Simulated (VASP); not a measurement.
# LiBr (Fm-3m) in VASP: a series of runs

Aim: see how the results for LiBr move with the level of theory and the settings. Levels: PBE, PBEsol+D3(BJ), LDA. Tasks: single point, relaxation of cell and atoms.

All numbers are computed with VASP 6.6.1; they aren't measurements. Logs are shortened: lines on timing, memory, paths and dates and some standing lists are left out, and cuts for length are marked.

### Step 1. The cell of the first run

The structure is cubic, space group Fm-3m (No. 225). Conventional cell: a = 5.501 Å, b = 5.501 Å, c = 5.501 Å, α = 90.00°, β = 90.00°, γ = 90.00°. Within 3.6 Å of Br (site symmetry m-3m) lie 6 Li at 2.75 Å. Within 3.6 Å of Li (site symmetry m-3m) lie 6 Br at 2.75 Å.

### Step 2. Single point, PBE

Input file INCAR:

```
SYSTEM = LiBr
ALGO = Normal ; EDIFF = 1E-6
ENCUT = 750 ; GGA = PE
GGA_COMPAT = .False. ; ISIF = 2
ISMEAR = -1 ; LASPH = .True.
LCHARG = .True. ; LELF = .True.
LREAL = .False. ; LVHAR = .True.
LWAVE = .False. ; NBANDS = 12
NELM = 120 ; PREC = Accurate
SIGMA = 0.05
```

Input file KPOINTS:

```
k-points
0
Gamma
  8 8 8
  0 0 0
```

Input file POSCAR:

```
LiBr
1.0
    0.0000000000      2.7506500000      2.7506500000
    2.7506500000      0.0000000000      2.7506500000
    2.7506500000      2.7506500000      0.0000000000
Br Li
1 1
Direct
    0.5000000000      0.5000000000      0.5000000000
    0.0000000000      0.0000000000      0.0000000000
```

Potentials or basis: VASP PAW PBE potentials, release 64 (Br, Li_sv).

On the command line:

```console
cat potpaw_PBE.64/Br/POTCAR potpaw_PBE.64/Li_sv/POTCAR > POTCAR
mpirun -np 1 vasp_std > vasp.out
```

OUTCAR:

```text
SYSTEM = LiBr
   EDIFF = 1E-6
   ENCUT = 750
   GGA = PE
   ISIF = 2
   ISMEAR = -1
   LASPH = .True.
   LREAL = .False.
   NELM = 120
   PREC = Accurate

 ion  position               nearest neighbor table
   1  0.500  0.500  0.500-
   2  0.000  0.000  0.000-

  LATTYP: Found a face centered cubic cell.
 ALAT       =     5.5013000000

  Lattice vectors:

 A1 = (   0.0000000000,   2.7506500000,   2.7506500000)
 A2 = (   2.7506500000,   0.0000000000,   2.7506500000)
 A3 = (   2.7506500000,   2.7506500000,   0.0000000000)

Analysis of symmetry for initial positions (statically):
=====================================================================
 Subroutine PRICEL returns:
 Original cell was already a primitive cell.

 Routine SETGRP: Setting up the symmetry group for a
 face centered cubic supercell.

 Subroutine GETGRP returns: Found 48 space group operations
 (whereof 48 operations were pure point group operations)
 out of a pool of 48 trial point group operations.

The static configuration has the point symmetry O_h .

Analysis of symmetry for dynamics (positions and initial velocities):
=====================================================================
 Subroutine PRICEL returns:
 Original cell was already a primitive cell.

 Routine SETGRP: Setting up the symmetry group for a
 face centered cubic supercell.

 Subroutine GETGRP returns: Found 48 space group operations
 (whereof 48 operations were pure point group operations)
 out of a pool of 48 trial point group operations.

The dynamic configuration has the point symmetry O_h .

 Subroutine INISYM returns: Found 48 space group operations
 (whereof 48 operations are pure point group operations),
 and found     1 'primitive' translations

----------------------------------------------------------------------------------------

                                     Primitive cell

  volume of cell :      41.6233

  direct lattice vectors                    reciprocal lattice vectors
     0.000000000  2.750650000  2.750650000    -0.181775217  0.181775217  0.181775217
     2.750650000  0.000000000  2.750650000     0.181775217 -0.181775217  0.181775217
     2.750650000  2.750650000  0.000000000     0.181775217  0.181775217 -0.181775217

  length of vectors
     3.890006535  3.890006535  3.890006535     0.314843911  0.314843911  0.314843911

  position of ions in fractional coordinates (direct lattice)
     0.500000000  0.500000000  0.500000000
     0.000000000  0.000000000  0.000000000

  ion indices of the primitive-cell ions
   primitive index   ion index
                 1           1
                 2           2

----------------------------------------------------------------------------------------

 KPOINTS: k-points

Automatic generation of k-mesh.
 Grid dimensions read from file:
 generate k-points for:    8    8    8

 Generating k-lattice:

  Cartesian coordinates                     Fractional coordinates (reciprocal lattice)
    -0.022721902  0.022721902  0.022721902     0.125000000  0.000000000  0.000000000
     0.022721902 -0.022721902  0.022721902     0.000000000  0.125000000  0.000000000
     0.022721902  0.022721902 -0.022721902     0.000000000  0.000000000  0.125000000

  Length of vectors
     0.039355489  0.039355489  0.039355489

  Shift w.r.t. Gamma in fractional coordinates (k-lattice)
     0.000000000  0.000000000  0.000000000

 Subroutine IBZKPT returns following result:
 ===========================================

 Found     29 irreducible k-points:

 Following reciprocal coordinates:
            Coordinates               Weight
  0.000000  0.000000  0.000000      1.000000
  0.125000  0.000000  0.000000      8.000000
  0.250000  0.000000  0.000000      8.000000
  0.375000  0.000000  0.000000      8.000000
  0.500000  0.000000  0.000000      4.000000
  0.125000  0.125000  0.000000      6.000000
[... 16 lines left out ...]
  0.500000  0.250000  0.125000     48.000000
 -0.375000  0.250000  0.125000     24.000000
 [... further k-points ...]
   k-points           NKPTS =     29   k-points in BZ     NKDIM =     29   number of bands    NBANDS=     12
   number of dos      NEDOS =    301   number of ions     NIONS =      2
   total plane-waves  NPLWV =  46656
   dimension x,y,z NGX =    36 NGY =   36 NGZ =   36
   dimension x,y,z NGXF=    72 NGYF=   72 NGZF=   72
   ions per type =               1   1
   NGX,Y,Z   is equivalent  to a cutoff of  15.39, 15.39, 15.39 a.u.
   NGXF,Y,Z  is equivalent  to a cutoff of  30.77, 30.77, 30.77 a.u.
 SYSTEM =  LiBr
   PREC   = accura    normal or accurate (medium, high low for compatibility)
   ISTART =      0    job   : 0-new  1-cont  2-samecut
   ICHARG =      2    charge: 1-file 2-atom 10-const
   ISPIN  =      1    spin polarized calculation?
   LNONCOLLINEAR =      F non collinear calculations
   LSORBIT =      F    spin-orbit coupling
   LASPH  =      T    aspherical Exc in radial PAW
   ENCUT  =  750.0 eV  55.12 Ry    7.42 a.u.   8.69  8.69  8.69*2*pi/ulx,y,z
   NELM   =    120;   NELMIN=  2; NELMDL= -5     # of ELM steps
   EDIFF  = 0.1E-05   stopping-criterion for ELM
   LREAL  =      F    real-space projection
   EDIFFG = 0.1E-04   stopping-criterion for IOM
   NSW    =      0    number of steps for IOM
   IBRION =     -1    ionic relax: 0-MD 1-quasi-New 2-CG
   NFREE  =      0    steps in history (QN), initial steepest desc. (CG)
   ISIF   =      2    stress and relaxation
   ISYM   =      2    0-nonsym 1-usesym 2-fastsym
   POTIM  = 0.5000    time-step for ionic-motion
   TEBEG  =    0.0;   TEEND  =   0.0 temperature during run
   PSTRESS=    0.0 pullay stress
   NELECT =      10.0000    total number of electrons
   NUPDOWN=      -1.0000    fix difference up-down
   EMIN   =  10.00;   EMAX   =-10.00  energy-range for DOS
   EFERMI =   0.00;   METHOD = LEGACY
   ISMEAR =    -1;   SIGMA  =   0.05  broadening in eV -4-tet -1-fermi 0-gaus
   EFERMI_NEDOS =   21; number of points for ismear=-14 and -15
   IALGO  =     38    algorithm
   IMIX   =      4    mixing-type and parameters
     AMIX     =   0.40;   BMIX     =  1.00
     AMIX_MAG =   1.60;   BMIX_MAG =  1.00
  volume/ion in A,a.u.               =      20.81       140.44
  Fermi-wavevector in a.u.,A,eV,Ry     =   1.017723  1.923217 14.092366  1.035760
  Thomas-Fermi vector in A             =   2.151140
   LORBIT       =      0    0 simple, 1 ext, 2 COOP (PROOUT), +10 PAW based schemes
   GGA     = PE    functional components
   LHFCALC =     F    Hartree Fock is set to
   AEXX    =    0.0000 exact exchange contribution
   IVDW    =     0    specifies the selected vdW correction
   LEPSILON=     F    determine dielectric tensor
   LRPA    =     F    only Hartree local field effects (RPA)
 non-spin polarized calculation
  energy-cutoff  :      750.00
  volume of cell :       41.62
 maximum number of plane-waves:      1964
   NGX = 17   NGY = 17   NGZ = 17

 number of electron      10.0000001 magnetization

 Free energy of the ion-electron system (eV)
  ---------------------------------------------------
  ext. energy  EPLUGINS =         0.00000000
  ---------------------------------------------------
  free energy    TOTEN  =        -6.64144082 eV

  energy without entropy =       -6.64144082  energy(sigma->0) =       -6.64144082

 E-fermi :   1.3868     XC(G=0):  -8.4255

 val. band max:        0.3106724663   @ k =   0.0000   0.0000   0.0000
 cond. band min:       5.2524426280   @ k =   0.0000   0.0000   0.0000
 fundamental gap:      4.9417701617
 Fermi energy:         1.3868311147

 k-point     1 :       0.0000    0.0000    0.0000
  band No.  band energies     occupation
      1     -44.0866      2.00000
      2     -13.1212      2.00000
      3       0.3107      2.00000
      4       0.3107      2.00000
      5       0.3107      2.00000
      6       5.2524      0.00000
      7      10.8113      0.00000
      8      10.8113      0.00000
      9      10.8113      0.00000
     10      12.5513      0.00000
     11      12.5513      0.00000
     12      12.5513      0.00000

 k-point     2 :       0.1250    0.0000    0.0000
  band No.  band energies     occupation
      1     -44.0865      2.00000
      2     -13.0580      2.00000
      3      -0.2731      2.00000
      4       0.2685      2.00000
      5       0.2685      2.00000
      6       5.7777      0.00000
      7      10.0713      0.00000
      8      10.6304      0.00000
      9      10.6304      0.00000
     10      11.7222      0.00000
     11      11.7222      0.00000
     12      12.9200      0.00000

 k-point     3 :       0.2500    0.0000    0.0000
  band No.  band energies     occupation
      1     -44.0861      2.00000
      2     -12.8978      2.00000
      3      -1.3620      2.00000
      4       0.1724      2.00000
      5       0.1724      2.00000
      6       6.2802      0.00000
      7       9.5052      0.00000
      8       9.5052      0.00000
      9      10.0450      0.00000
     10      12.6567      0.00000
     11      12.6567      0.00000
     12      13.2931      0.00000

 k-point     4 :       0.3750    0.0000    0.0000
  band No.  band energies     occupation
      1     -44.0857      2.00000
      2     -12.7256      2.00000
      3      -2.2374      2.00000
      4       0.0839      2.00000
      5       0.0839      2.00000
      6       6.0868      0.00000
      7       8.6948      0.00000
      8       8.6948      0.00000
      9      11.2930      0.00000
     10      13.7742      0.00000
     11      14.4092      0.00000
     12      14.4092      0.00000

 k-point     5 :       0.5000    0.0000    0.0000
  band No.  band energies     occupation
      1     -44.0856      2.00000
      2     -12.6503      2.00000
      3      -2.5654      2.00000
      4       0.0492      2.00000
      5       0.0492      2.00000
      6       5.9358      0.00000
      7       8.4165      0.00000
      8       8.4165      0.00000
      9      12.0636      0.00000
     10      14.3456      0.00000
     11      16.0535      0.00000
     12      16.0535      0.00000
[... 228 lines left out ...]
      1     -44.0853      2.00000
      2     -12.4601      2.00000
      3      -2.5663      2.00000
      4      -0.8250      2.00000
      5      -0.8250      2.00000
      6       6.5570      0.00000
      7       7.4252      0.00000
      8      11.9337      0.00000
      9      12.7462      0.00000
     10      12.7462      0.00000
     11      16.0402      0.00000
     12      17.7824      0.00000

 k-point    22 :       0.3750    0.2500    0.1250
  band No.  band energies     occupation
      1     -44.0858      2.00000
      2     -12.7691      2.00000
      3      -1.5634      2.00000
      4      -0.5833      2.00000
      5      -0.0383      2.00000
      6       7.5126      0.00000
      7       8.4653      0.00000
      8       8.9166      0.00000
      9      10.5073      0.00000
     10      11.8511      0.00000
     11      15.0318      0.00000
     12      15.2801      0.00000

 k-point    23 :       0.5000    0.2500    0.1250
  band No.  band energies     occupation
      1     -44.0855      2.00000
      2     -12.6230      2.00000
      3      -2.0667      2.00000
      4      -0.9326      2.00000
      5      -0.2022      2.00000
      6       7.5117      0.00000
      7       8.2326      0.00000
      8       9.4499      0.00000
      9      10.3609      0.00000
     10      12.9861      0.00000
     11      15.7200      0.00000
     12      16.1079      0.00000

 k-point    24 :      -0.3750    0.2500    0.1250
  band No.  band energies     occupation
      1     -44.0854      2.00000
      2     -12.5597      2.00000
      3      -2.2839      2.00000
      4      -1.0283      2.00000
      5      -0.2958      2.00000
      6       7.3668      0.00000
      7       8.1912      0.00000
      8       9.5229      0.00000
      9      10.9850      0.00000
     10      13.8662      0.00000
     11      14.2650      0.00000
     12      16.8774      0.00000

 [... further k-points ...]

------------------------ aborting loop because EDIFF is reached ----------------------------------------

  FORCE on cell =-STRESS in cart. coord.  units (eV):
  Direction    XX          YY          ZZ          XY          YZ          ZX
  --------------------------------------------------------------------------------------
  -------------------------------------------------------------------------------------
  Total        0.0226034      0.0226034      0.0226034      0.0000000     -0.0000000      0.0000000
  in kB        0.8700580      0.8700580      0.8700580      0.0000000     -0.0000000      0.0000000
  external PRESSURE =       0.8700580 kB  Pullay stress =       0.0000000 kB

 VOLUME and BASIS-vectors are now :
 -----------------------------------------------------------------------------
  energy-cutoff  :      750.00
  volume of cell :       41.62
      direct lattice vectors                 reciprocal lattice vectors
     0.000000000  2.750650000  2.750650000    -0.181775217  0.181775217  0.181775217
     2.750650000  0.000000000  2.750650000     0.181775217 -0.181775217  0.181775217
     2.750650000  2.750650000  0.000000000     0.181775217  0.181775217 -0.181775217

 POSITION                                       TOTAL-FORCE (eV/Angst)
 -----------------------------------------------------------------------------------
      2.75065      2.75065      2.75065        -0.000000      0.000000     -0.000000
      0.00000      0.00000      0.00000         0.000000     -0.000000      0.000000
 -----------------------------------------------------------------------------------
    total drift:                                0.000000      0.000000      0.000000

  FREE ENERGIE OF THE ION-ELECTRON SYSTEM (eV)
  ---------------------------------------------------
  free  energy   TOTEN  =        -6.6414408210 eV

  energy  without entropy=       -6.6414408209  energy(sigma->0) =       -6.64144082
```

Run time: 36 s. Hardware: 1 thread of Intel Xeon Platinum 8375C at 2.90GHz (Ice Lake), shared host; peak memory 0.2 GiB.

Results:

| Property | Result |
| --- | --- |
| Free energy | -6.6414 eV |
| Pressure | 0.1 GPa |
| Band gap on the k mesh | 4.94 eV |

Levels at points of the mesh, in eV from the valence-band top:
```
           k point  band 2  band 3  band 4  band 5  band 6  band 7  band 8  band 9
(0.00, 0.00, 0.00)  -13.43    0.00    0.00    0.00    4.94   10.50   10.50   10.50
(0.50, 0.00, 0.00)  -12.96   -2.88   -0.26   -0.26    5.63    8.11    8.11   11.75
(0.50, 0.50, 0.00)  -12.77   -2.88   -1.14   -1.14    6.25    7.11   11.62   12.44
```

### Step 3. Single point, PBEsol+D3(BJ), non-collinear spin, zero start, spin-orbit coupling

This run uses another cell than the first one, of 18.67 Å³/atom.

Input file INCAR:

```
SYSTEM = LiBr
ALGO = Normal ; EDIFF = 1E-6
ENCUT = 750 ; GGA = PS
GGA_COMPAT = .FALSE. ; ISIF = 2
ISMEAR = 0 ; IVDW = 12
LASPH = .TRUE. ; LCHARG = .FALSE.
LNONCOLLINEAR = .TRUE. ; LORBIT = 11
LORBMOM = .TRUE. ; LREAL = .FALSE.
LSORBIT = .TRUE. ; LWAVE = .FALSE.
MAGMOM = 0 0 0 0 0 0 ; NBANDS = 22
NELM = 200 ; PREC = Accurate
SIGMA = 0.01
```

Input file KPOINTS:

```
k-points
0
G
  5 5 5
  0 0 0
```

Input file POSCAR:

```
LiBr
1.0
    0.0000000000      2.6529314976      2.6529314976
    2.6529314976      0.0000000000      2.6529314976
    2.6529314976      2.6529314976      0.0000000000
Br Li
1 1
Direct
    0.5000000000      0.5000000000      0.5000000000
    0.0000000000      0.0000000000      0.0000000000
```

Potentials or basis: VASP PAW PBE potentials, release 64 (Br, Li_sv).

On the command line:

```console
cat potpaw_PBE.64/Br/POTCAR potpaw_PBE.64/Li_sv/POTCAR > POTCAR
mpirun -np 1 vasp_ncl > vasp.out
```

Wall time 75 s (1 thread of Intel Xeon Platinum 8375C at 2.90GHz (Ice Lake), shared host); peak memory 0.36 GiB.

It converged, with:

| Quantity | Value |
| --- | --- |
| Free energy | -7.3977 eV |
| Pressure | 0.0 GPa |
| Net moment | 0.00 μB per cell |
| Valence electrons inside the program's atomic spheres | Br 4.91; Li 2.05 |
| Dispersion energy per atom | -0.227 eV |

Moments on the atoms (μB; x, y, z):
```
Br  0.00 0.00 0.00
Li  0.00 0.00 0.00
```

Caveat: the k points lie up to 0.41 Å⁻¹ apart; the PAW data sets were made with another functional, which shifts forces and pressure a little.

### Step 4. Relaxation of cell and atoms, PBEsol+D3(BJ), non-collinear spin, zero start, spin-orbit coupling

Input file INCAR:

```
SYSTEM = LiBr
PREC     = Accurate       ! precision mode
ENCUT    = 750            ! plane-wave cutoff, eV
EDIFF    = 1E-7           ! SCF threshold, eV
ISMEAR   = 0              ! smearing method
SIGMA    = 0.01           ! smearing width, eV
LREAL    = .FALSE.        ! projectors in reciprocal space
LASPH    = .TRUE.         ! aspherical terms in the spheres
NELM     = 200            ! most SCF steps
ALGO     = Normal         ! electronic algorithm
ISIF     = 3              ! what is computed and relaxed
LWAVE    = .FALSE.        ! write WAVECAR
LCHARG   = .FALSE.        ! write CHGCAR
LNONCOLLINEAR= .TRUE.         ! non-collinear magnetism
MAGMOM   = 0 0 0 0 0 0    ! initial moments
LORBIT   = 11             ! projections on sites
LSORBIT  = .TRUE.         ! spin-orbit coupling
GGA_COMPAT= .FALSE.      
LORBMOM  = .TRUE.       
GGA      = PS             ! functional
IVDW     = 12             ! dispersion correction
IBRION   = 2              ! ionic algorithm
NSW      = 60             ! ionic steps
EDIFFG   = -0.01          ! ionic threshold
NELMIN   = 4
```

Input file KPOINTS:

```
regular mesh
0
G
  5 5 5
  0 0 0
```

Input file POSCAR:

```
LiBr
1.0
    0.0000000000      2.7506500000      2.7506500000
    2.7506500000      0.0000000000      2.7506500000
    2.7506500000      2.7506500000      0.0000000000
Br Li
1 1
Direct
    0.5000000000      0.5000000000      0.5000000000
    0.0000000000      0.0000000000      0.0000000000
```

On the command line:

```console
cat potpaw_PBE.64/Br/POTCAR potpaw_PBE.64/Li_sv/POTCAR > POTCAR
mpirun -np 1 vasp_ncl > vasp.out
```

Wall time 3.4 min (1 thread of Intel Xeon Platinum 8375C at 2.90GHz (Ice Lake), shared host); peak memory 0.39 GiB.

The run converged. Its results:

```
Free energy                                           : -7.3986 eV
Relaxed volume                                        : 18.67 Å³/atom
Relaxed cell                                          : a = 3.752 Å, b = 3.752 Å, c = 3.752 Å, α = 60.00°, β = 60.00°, γ = 60.00°
Space group after relaxing (to 0.1 Å)                 : Fm-3m (No. 225)
Energy gained by relaxing                             : 20.8 meV/atom
Ionic steps                                           : 4
Pressure after relaxing                               : 0.0 GPa
Net moment                                            : 0.00 μB per cell
Valence electrons inside the program's atomic spheres : Br 4.91; Li 2.05
Dispersion energy per atom                            : -0.227 eV
```

Step by step:
| step | energy change (eV) | largest force (eV/Å) | pressure (GPa) | volume (Å³) |
| --- | --- | --- | --- | --- |
| 1 | 0.0000 | 0.0000 | -2.84 | 41.62 |
| 2 | -0.0308 | 0.0000 | -1.60 | 39.44 |
| 3 | -0.0415 | 0.0000 | -0.20 | 37.59 |
| 4 | -0.0416 | 0.0000 | 0.02 | 37.35 |

Final structure:
```
Br Li
1.0
     0.00000    2.65306    2.65306
     2.65306    0.00000    2.65306
     2.65306    2.65306    0.00000
Br Li
1 1
Direct
  0.50000 0.50000 0.50000
  0.00000 0.00000 0.00000
```

Moments on the atoms (μB; x, y, z):
```
Br  0.00 0.00 0.00
Li  0.00 0.00 0.00
```

Caveat: the k points lie up to 0.41 Å⁻¹ apart in the final cell; the PAW data sets were made with another functional, which shifts forces and pressure a little.

(Continued in part 2 of 2.)
